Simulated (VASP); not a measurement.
# SiN (P4/mmm) in VASP: single point with PBE

Aim: the single point of SiN with PBE.

Program: VASP 6.6.1. These are calculated values, not measurements. Logs are shortened: lines on timing, memory, paths and dates and some standing lists are left out, and cuts for length are marked.

## 1. The cell of the first run

The structure is tetragonal, space group P4/mmm (No. 123). Conventional cell: a = 3.575 Å, b = 3.575 Å, c = 6.468 Å, α = 90.00°, β = 90.00°, γ = 90.00°. Si (site symmetry 4/mmm) has 4 Si at 2.53 Å and 8 N at 3.01 Å within 3.3 Å. Si (site symmetry 4/mmm) has 2 N at 1.64 Å within 2.2 Å. N (site symmetry 4mm) has 1 Si at 1.64 Å within 2.2 Å.

The cell was generated, and may not be a known phase.

## 2. Single point, PBE

Input file INCAR:

```
SYSTEM = SiN
PREC     = Accurate       ! precision mode
ENCUT    = 600            ! plane-wave cutoff, eV
EDIFF    = 1E-6           ! SCF threshold, eV
ISMEAR   = 0              ! smearing method
SIGMA    = 0.2            ! smearing width, eV
LREAL    = .FALSE.        ! projectors in reciprocal space
LASPH    = .TRUE.         ! aspherical terms in the spheres
NELM     = 120            ! most SCF steps
ALGO     = Normal         ! electronic algorithm
ISIF     = 2              ! what is computed and relaxed
LWAVE    = .FALSE.        ! write WAVECAR
LCHARG   = .FALSE.        ! write CHGCAR
GGA      = PE             ! functional
NBANDS   = 17             ! bands
GGA_COMPAT= .FALSE.
```

Input file KPOINTS:

```
Automatic mesh
0
G
  6 6 4
  0 0 0
```

Input file POSCAR:

```
SiN
1.0
    3.5752741369      0.0000000000      0.0000000000
    0.0000000000      3.5752741369      0.0000000000
    0.0000000000      0.0000000000      6.4675085999
Si N
2 2
Direct
    0.5000000000      0.5000000000      0.0000000000
    0.0000000000      0.0000000000      0.0000000000
    0.0000000000      0.0000000000      0.2528981223
    0.0000000000      0.0000000000      0.7471018777
```

Potentials or basis: VASP PAW PBE potentials, release 64 (Si, N).

The run is started by

```sh
> cat potpaw_PBE.64/Si/POTCAR potpaw_PBE.64/N/POTCAR > POTCAR
> mpirun -np 1 vasp_std > vasp.out
```

OUTCAR:

```text
SYSTEM = SiN
   PREC = Accurate
   ENCUT = 600
   EDIFF = 1E-6
   ISMEAR = 0
   LREAL = .FALSE.
   LASPH = .TRUE.
   NELM = 120
   ISIF = 2
   GGA = PE

 ion  position               nearest neighbor table
   1  0.500  0.500  0.000-   2 2.53   2 2.53   2 2.53   2 2.53
   2  0.000  0.000  0.000-   3 1.64   4 1.64   1 2.53   1 2.53   1 2.53   1 2.53
   3  0.000  0.000  0.253-   2 1.64
   4  0.000  0.000  0.747-   2 1.64

  LATTYP: Found a simple tetragonal cell.
 ALAT       =     3.5752741369
 C/A-ratio  =     1.8089546010

  Lattice vectors:

 A1 = (   3.5752741369,   0.0000000000,   0.0000000000)
 A2 = (   0.0000000000,   3.5752741369,   0.0000000000)
 A3 = (   0.0000000000,   0.0000000000,   6.4675085999)

Analysis of symmetry for initial positions (statically):
=====================================================================
 Subroutine PRICEL returns:
 Original cell was already a primitive cell.

 Routine SETGRP: Setting up the symmetry group for a
 simple tetragonal supercell.

 Subroutine GETGRP returns: Found 16 space group operations
 (whereof 16 operations were pure point group operations)
 out of a pool of 16 trial point group operations.

The static configuration has the point symmetry D_4h.

Analysis of symmetry for dynamics (positions and initial velocities):
=====================================================================
 Subroutine PRICEL returns:
 Original cell was already a primitive cell.

 Routine SETGRP: Setting up the symmetry group for a
 simple tetragonal supercell.

 Subroutine GETGRP returns: Found 16 space group operations
 (whereof 16 operations were pure point group operations)
 out of a pool of 16 trial point group operations.

The dynamic configuration has the point symmetry D_4h.

 Subroutine INISYM returns: Found 16 space group operations
 (whereof 16 operations are pure point group operations),
 and found     1 'primitive' translations

----------------------------------------------------------------------------------------

                                     Primitive cell

  volume of cell :      82.6715

  direct lattice vectors                    reciprocal lattice vectors
     3.575274137  0.000000000  0.000000000     0.279698832  0.000000000  0.000000000
     0.000000000  3.575274137  0.000000000     0.000000000  0.279698832  0.000000000
     0.000000000  0.000000000  6.467508600     0.000000000  0.000000000  0.154619044

  length of vectors
     3.575274137  3.575274137  6.467508600     0.279698832  0.279698832  0.154619044

  position of ions in fractional coordinates (direct lattice)
     0.500000000  0.500000000  0.000000000
     0.000000000  0.000000000  0.000000000
     0.000000000  0.000000000  0.252898122
     0.000000000  0.000000000  0.747101878

  ion indices of the primitive-cell ions
   primitive index   ion index
                 1           1
                 2           2
                 3           3
                 4           4

----------------------------------------------------------------------------------------

 KPOINTS: Automatic mesh

Automatic generation of k-mesh.
 Grid dimensions read from file:
 generate k-points for:    6    6    4

 Generating k-lattice:

  Cartesian coordinates                     Fractional coordinates (reciprocal lattice)
     0.046616472  0.000000000  0.000000000     0.166666667  0.000000000  0.000000000
     0.000000000  0.046616472  0.000000000     0.000000000  0.166666667  0.000000000
     0.000000000  0.000000000  0.038654761     0.000000000  0.000000000  0.250000000

  Length of vectors
     0.046616472  0.046616472  0.038654761

  Shift w.r.t. Gamma in fractional coordinates (k-lattice)
     0.000000000  0.000000000  0.000000000

 Subroutine IBZKPT returns following result:
 ===========================================

 Found     30 irreducible k-points:

 Following reciprocal coordinates:
            Coordinates               Weight
  0.000000  0.000000  0.000000      1.000000
  0.166667  0.000000  0.000000      4.000000
  0.333333  0.000000  0.000000      4.000000
  0.500000  0.000000  0.000000      2.000000
  0.166667  0.166667  0.000000      4.000000
  0.333333  0.166667  0.000000      8.000000
[... 16 lines left out ...]
  0.333333  0.000000  0.500000      4.000000
  0.500000  0.000000  0.500000      2.000000
 [... further k-points ...]
   k-points           NKPTS =     30   k-points in BZ     NKDIM =     30   number of bands    NBANDS=     17
   number of dos      NEDOS =    301   number of ions     NIONS =      4
   total plane-waves  NPLWV =  48600
   dimension x,y,z NGX =    30 NGY =   30 NGZ =   54
   dimension x,y,z NGXF=    60 NGYF=   60 NGZF=  108
   ions per type =               2   2
   NGX,Y,Z   is equivalent  to a cutoff of  13.95, 13.95, 13.88 a.u.
   NGXF,Y,Z  is equivalent  to a cutoff of  27.90, 27.90, 27.76 a.u.
 SYSTEM =  SiN
   PREC   = accura    normal or accurate (medium, high low for compatibility)
   ISTART =      0    job   : 0-new  1-cont  2-samecut
   ICHARG =      2    charge: 1-file 2-atom 10-const
   ISPIN  =      1    spin polarized calculation?
   LNONCOLLINEAR =      F non collinear calculations
   LSORBIT =      F    spin-orbit coupling
   LASPH  =      T    aspherical Exc in radial PAW
   ENCUT  =  600.0 eV  44.10 Ry    6.64 a.u.   7.14  7.14 12.92*2*pi/ulx,y,z
   NELM   =    120;   NELMIN=  2; NELMDL= -5     # of ELM steps
   EDIFF  = 0.1E-05   stopping-criterion for ELM
   LREAL  =      F    real-space projection
   EDIFFG = 0.1E-04   stopping-criterion for IOM
   NSW    =      0    number of steps for IOM
   IBRION =     -1    ionic relax: 0-MD 1-quasi-New 2-CG
   NFREE  =      0    steps in history (QN), initial steepest desc. (CG)
   ISIF   =      2    stress and relaxation
   ISYM   =      2    0-nonsym 1-usesym 2-fastsym
   POTIM  = 0.5000    time-step for ionic-motion
   TEBEG  =    0.0;   TEEND  =   0.0 temperature during run
   PSTRESS=    0.0 pullay stress
   NELECT =      18.0000    total number of electrons
   NUPDOWN=      -1.0000    fix difference up-down
   EMIN   =  10.00;   EMAX   =-10.00  energy-range for DOS
   EFERMI =   0.00;   METHOD = LEGACY
   ISMEAR =     0;   SIGMA  =   0.20  broadening in eV -4-tet -1-fermi 0-gaus
   EFERMI_NEDOS =   21; number of points for ismear=-14 and -15
   IALGO  =     38    algorithm
   IMIX   =      4    mixing-type and parameters
     AMIX     =   0.40;   BMIX     =  1.00
     AMIX_MAG =   1.60;   BMIX_MAG =  1.00
  volume/ion in A,a.u.               =      20.67       139.47
  Fermi-wavevector in a.u.,A,eV,Ry     =   0.984873  1.861141 13.197321  0.969976
  Thomas-Fermi vector in A             =   2.116139
   LORBIT       =      0    0 simple, 1 ext, 2 COOP (PROOUT), +10 PAW based schemes
   GGA     = PE    functional components
   LHFCALC =     F    Hartree Fock is set to
   AEXX    =    0.0000 exact exchange contribution
   IVDW    =     0    specifies the selected vdW correction
   LEPSILON=     F    determine dielectric tensor
   LRPA    =     F    only Hartree local field effects (RPA)
 non-spin polarized calculation
 Gauss-broadening in eV      SIGMA  =   0.20
  energy-cutoff  :      600.00
  volume of cell :       82.67
 maximum number of plane-waves:      2792
 NGX is ok and might be reduce to    30

 number of electron      18.0000000 magnetization

 Free energy of the ion-electron system (eV)
  ---------------------------------------------------
  ext. energy  EPLUGINS =         0.00000000
  ---------------------------------------------------
  free energy    TOTEN  =       -20.73081042 eV

  energy without entropy =      -20.70946278  energy(sigma->0) =      -20.72013660

 E-fermi :   0.4417     XC(G=0):  -7.8795

 val. band max:        0.3789737729   @ k =   0.5000   0.0000   0.0000
 cond. band min:       0.4549175546   @ k =   0.5000   0.0000   0.2500
 fundamental gap:      0.0759437818
 Fermi energy:         0.4416667075

 k-point     1 :       0.0000    0.0000    0.0000
  band No.  band energies     occupation
      1     -14.3060      2.00000
      2     -12.7761      2.00000
      3      -7.5634      2.00000
      4      -2.1958      2.00000
      5      -2.1154      2.00000
      6      -2.1154      2.00000
[... 9 lines left out ...]
     16       9.3840      0.00000
     17      10.6811      0.00000

 k-point     2 :       0.1667    0.0000    0.0000
  band No.  band energies     occupation
      1     -14.1877      2.00000
      2     -12.7328      2.00000
      3      -7.5888      2.00000
      4      -3.5189      2.00000
      5      -1.9167      2.00000
      6      -1.1809      2.00000
[... 9 lines left out ...]
     16       8.8324      0.00000
     17      10.2125      0.00000

 k-point     3 :       0.3333    0.0000    0.0000
  band No.  band energies     occupation
      1     -13.9263      2.00000
      2     -12.6432      2.00000
      3      -7.7345      2.00000
      4      -4.5761      2.00000
      5      -1.5099      2.00000
      6      -1.4139      2.00000
[... 9 lines left out ...]
     16       9.2931      0.00000
     17       9.7683      0.00000

 k-point     4 :       0.5000    0.0000    0.0000
  band No.  band energies     occupation
      1     -13.7800      2.00000
      2     -12.5970      2.00000
      3      -7.8736      2.00000
      4      -4.9027      2.00000
      5      -1.8523      2.00000
      6      -1.0629      2.00000
[... 9 lines left out ...]
     16       8.5572      0.00000
     17      10.1983      0.00000

 k-point     5 :       0.1667    0.1667    0.0000
  band No.  band energies     occupation
      1     -14.0781      2.00000
      2     -12.6913      2.00000
      3      -7.5527      2.00000
      4      -3.4308      2.00000
      5      -3.0996      2.00000
      6      -0.9271      2.00000
[... 9 lines left out ...]
     16       9.4276      0.00000
     17      10.8824      0.00000

 k-point     6 :       0.3333    0.1667    0.0000
  band No.  band energies     occupation
      1     -13.8384      2.00000
      2     -12.6058      2.00000
      3      -7.5364      2.00000
      4      -4.4621      2.00000
      5      -2.7213      2.00000
      6      -1.3637      2.00000
[... 9 lines left out ...]
     16       9.6250      0.00000
     17      10.4431      0.00000

 k-point     7 :       0.5000    0.1667    0.0000
  band No.  band energies     occupation
      1     -13.7059      2.00000
      2     -12.5617      2.00000
      3      -7.5773      2.00000
      4      -4.8570      2.00000
      5      -2.1980      2.00000
      6      -1.6655      2.00000
[... 9 lines left out ...]
     16       9.6459      0.00000
     17      10.5445      0.00000

 k-point     8 :       0.3333    0.3333    0.0000
  band No.  band energies     occupation
      1     -13.6502      2.00000
      2     -12.5288      2.00000
      3      -7.0420      2.00000
      4      -4.4008      2.00000
      5      -3.7902      2.00000
      6      -1.9068      2.00000
[... 9 lines left out ...]
     16      10.4566      0.00000
     17      11.2782      0.00000
[... 203 lines left out ...]
      1     -13.5335      2.00000
      2     -12.5139      2.00000
      3      -6.6976      2.00000
      4      -4.7953      2.00000
      5      -3.2053      2.00000
      6      -3.1164      2.00000
[... 9 lines left out ...]
     16      10.4113      0.00000
     17      11.6049      0.00000

 k-point    20 :       0.5000    0.5000    0.2500
  band No.  band energies     occupation
      1     -13.4502      2.00000
      2     -12.4762      2.00000
      3      -5.5281      2.00000
      4      -4.8877      2.00000
      5      -4.8877      2.00000
      6      -3.3914      2.00000
[... 9 lines left out ...]
     16      10.3032      0.00000
     17      12.2322      0.00000

 k-point    21 :       0.0000    0.0000    0.5000
  band No.  band energies     occupation
      1     -14.2774      2.00000
      2     -12.8342      2.00000
      3      -7.4857      2.00000
      4      -2.0956      2.00000
      5      -2.0956      2.00000
      6      -1.6985      2.00000
[... 9 lines left out ...]
     16       9.6724      0.00000
     17      10.7667      0.00000

 k-point    22 :       0.1667    0.0000    0.5000
  band No.  band energies     occupation
      1     -14.1585      2.00000
      2     -12.7897      2.00000
      3      -7.5288      2.00000
      4      -3.2994      2.00000
      5      -1.8956      2.00000
      6      -1.6433      2.00000
[... 9 lines left out ...]
     16       9.5081      0.00000
     17      10.2588      0.00000

 k-point    23 :       0.3333    0.0000    0.5000
  band No.  band energies     occupation
      1     -13.8957      2.00000
      2     -12.6977      2.00000
      3      -7.7119      2.00000
      4      -4.3609      2.00000
      5      -1.6129      2.00000
      6      -1.5235      2.00000
[... 9 lines left out ...]
     16       8.8030      0.00000
     17       9.9684      0.00000

 k-point    24 :       0.5000    0.0000    0.5000
  band No.  band energies     occupation
      1     -13.7483      2.00000
      2     -12.6501      2.00000
      3      -7.8677      2.00000
      4      -4.6880      2.00000
      5      -1.9640      2.00000
      6      -1.4672      2.00000
[... 9 lines left out ...]
     16       8.7639      0.00000
     17      10.0809      0.00000

 [... further k-points ...]
[... 5 lines left out ...]
  --------------------------------------------------------------------------------------
  -------------------------------------------------------------------------------------
  Total       -0.0895570     -0.0895570      0.4216375      0.0000000      0.0000000      0.0000000
  in kB       -1.7356183     -1.7356183      8.1713548      0.0000000      0.0000000      0.0000000
  external PRESSURE =       1.5667061 kB  Pullay stress =       0.0000000 kB

 VOLUME and BASIS-vectors are now :
 -----------------------------------------------------------------------------
  energy-cutoff  :      600.00
  volume of cell :       82.67
      direct lattice vectors                 reciprocal lattice vectors
     3.575274137  0.000000000  0.000000000     0.279698832  0.000000000  0.000000000
     0.000000000  3.575274137  0.000000000     0.000000000  0.279698832  0.000000000
     0.000000000  0.000000000  6.467508600     0.000000000  0.000000000  0.154619044

 POSITION                                       TOTAL-FORCE (eV/Angst)
 -----------------------------------------------------------------------------------
      1.78764      1.78764      0.00000         0.000000      0.000000     -0.000000
      0.00000      0.00000      0.00000         0.000000      0.000000     -0.000000
      0.00000      0.00000      1.63562         0.000000      0.000000      0.060032
      0.00000      0.00000      4.83189         0.000000      0.000000     -0.060032
 -----------------------------------------------------------------------------------
    total drift:                                0.000000     -0.000000      0.000000

  FREE ENERGIE OF THE ION-ELECTRON SYSTEM (eV)
  ---------------------------------------------------
  free  energy   TOTEN  =       -20.7308104192 eV

  energy  without entropy=      -20.7094627814  energy(sigma->0) =      -20.72013660
```

Run time: 51 s. Hardware: 1 thread of Intel Xeon (Emerald Rapids), shared host; peak memory 0.22 GiB.

What came out:

* Free energy: -20.7308 eV
* Pressure: 0.2 GPa
* Largest force: 0.060 eV/Å
* Band gap on the k mesh: 0.04 eV

Forces in eV/Å, atoms in the order of the input:
```
Si   0.000  0.000  0.000
Si   0.000  0.000  0.000
N    0.000  0.000  0.060
N    0.000  0.000 -0.060
```

Caveat: the smearing spreads over this small gap; this functional lacks dispersion, which binds layers or chains, so the pressure and a relaxed spacing across them are unreliable. A k mesh can miss the band edges.

The gap in the log of VASP goes by the Fermi energy; the results here count the filled bands.